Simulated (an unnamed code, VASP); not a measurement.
Given: the input of a run of the unnamed code on CoW3.

File input.yaml:

```yaml
crystal:
  lattice:
    - [3.907351, 0.0, 0.0]
    - [0.0, 3.907351, 0.0]
    - [0.0, 0.0, 3.907351]
  atoms:
    - { symbol: W, position: [0.5, 0.5, 0.0] }
    - { symbol: W, position: [0.5, 0.0, 0.5] }
    - { symbol: W, position: [0.0, 0.5, 0.5] }
    - { symbol: Co, position: [0.0, 0.0, 0.0], spin: 4.0 }
hamiltonian:
  xc: pbesol
  pseudopotentials: { kind: paw }
magnetization:
  spin_polarized: true
  initial_magnetization: 4.0
  spin_locking: { lock_magnetization: hard }
kpoints:
  mp_grid: { grid: [6, 6, 6] }
scf:
  occupations: { method: fermi_dirac, width: 0.05 }
  lower_state_search: "off"
output:
  forces: true
  stress: true
  eigenvalues: true
```

Potentials or basis: unnamed-code PAW.

Command:

```sh
$ dft run input.yaml --threads 2 --pin off --max-ram 5632MiB --backend cpu --events-out ev --progress --plain --runs-dir out
```

Q: Set up the same calculation for VASP 6.6.1. Potentials there: VASP PAW PBE potentials, release 64 (W_sv, Co_sv).

A: As run (the cutoff follows the program's own potentials):

The input INCAR:

```
SYSTEM = CoW3
PREC = Accurate
ENCUT = 690
EDIFF = 1E-6
ISMEAR = -1
SIGMA = 0.05
LREAL = .False.
LASPH = .True.
NELM = 200
ALGO = Normal
ISIF = 2
LWAVE = .False.
LCHARG = .False.
ISPIN = 2
MAGMOM = 0 0 0 4
LORBIT = 11
NUPDOWN = 4.0
LMAXMIX = 4
GGA = PS
NBANDS = 42
GGA_COMPAT = .False.
```

The input KPOINTS:

```
regular mesh
0
Gamma
  6 6 6
  0 0 0
```

The input POSCAR:

```
CoW3
1.0
    3.9073510000      0.0000000000      0.0000000000
    0.0000000000      3.9073510000      0.0000000000
    0.0000000000      0.0000000000      3.9073510000
W Co
3 1
Direct
    0.5000000000      0.5000000000      0.0000000000
    0.5000000000      0.0000000000      0.5000000000
    0.0000000000      0.5000000000      0.5000000000
    0.0000000000      0.0000000000      0.0000000000
```

Potentials or basis: VASP PAW PBE potentials, release 64 (W_sv, Co_sv).

Command:

```sh
$ cat potpaw_PBE.64/W_sv/POTCAR potpaw_PBE.64/Co_sv/POTCAR > POTCAR
$ mpirun -np 1 vasp_std > vasp.out
```

Both were run:

|  | VASP | unnamed code | unnamed code less VASP |
| --- | --- | --- | --- |
| pressure (GPa) | -2.2 | -2.6 | -0.48 |
| net moment per atom (μB) | 1.00 | 1.00 | 0.000 |
| size of the moment on the site where the two differ most (μB) | 1.60 | 1.70 | +0.092 |

VASP's potentials were made for PBE, not for PBEsol. Site moments also hang on the region over which each program counts them. With one functional, cell and mesh, what is left measures potentials, basis and numerics.

Spin-orbit coupling is off throughout.

Time and hardware:

- unnamed code: 4.8 s of wall time on 2 threads of an Arm Neoverse V2, started by `dft run input.yaml --threads 2 --pin off --max-ram 5632MiB --backend cpu --events-out ev --progress --plain --runs-dir out`.

Each time is that of a single run on a host shared with other jobs, which can slow it. A time includes anything else that the run computed. The unnamed code was a development build.
